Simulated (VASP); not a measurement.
Crystal: Ho2O.

```
Ho O
1.0
     3.54036    0.00000    0.00000
    -1.77018    3.06604    0.00000
     0.00000    0.00000    5.94753
Ho O
2 1
Cartesian
  0.0000 2.0440 4.4222
  0.0000 2.0440 1.5253
  0.0000 0.0000 0.0000
```

The cell was built from a structure type or drawn by symmetry, and may not be a known phase.

| Property | Result |
| --- | --- |
| Program | VASP 6.6.1 |
| Task | relaxation of cell and atoms |
| Functional | PBE |
| Potentials or basis | VASP PAW PBE potentials, release 64 (Ho_3, O), 4f in core |
| Cutoff | 600 eV |
| k mesh | 6 × 6 × 4 |
| Occupations | gaussian, width 0.2 eV |
| Spin | no spin polarisation |

At the start: pressure -5.7 GPa; volume 21.52 Å³/atom.

Question: How do energy, volume and symmetry change on relaxing?

Answer: Over 6 steps the energy falls by 116.5 meV/atom and the volume is 19.94 Å³/atom (-7.3 %); space group P-6m2 (No. 187, to 0.1 Å) before and after.

Step by step:
| step | energy change (eV) | largest force (eV/Å) | pressure (GPa) | volume (Å³) |
| --- | --- | --- | --- | --- |
| 1 | 0.0000 | 1.1412 | -5.65 | 64.56 |
| 2 | -0.2985 | 0.5170 | 3.41 | 57.60 |
| 3 | -0.3027 | 0.3597 | 2.19 | 58.26 |
| 4 | -0.3482 | 0.0273 | 0.55 | 59.29 |
| 5 | -0.3488 | 0.0143 | 0.68 | 59.17 |
| 6 | -0.3495 | 0.0446 | -0.27 | 59.83 |

Final structure:
```
Ho O
1.0
     3.32424    0.00000    0.00000
    -1.66212    2.87888    0.00000
     0.00000    0.00000    6.25227
Ho O
2 1
Direct
  0.33333 0.66667 0.75075
  0.33333 0.66667 0.24925
  0.00000 0.00000 0.00000
```

Caveat: the run has no spin polarisation; the relaxation stopped at a loose force limit of 0.08 eV/Å, so its end isn't a converged minimum.

Time and hardware: the PBE cell relaxation behind this (3 atoms in its input) took 1.8 min (wall time) on one MPI rank of Intel Xeon Platinum 8488C (Sapphire Rapids). The command was `mpirun -np 1 vasp_std > vasp.out`. The host was shared with other jobs, which can slow a run.
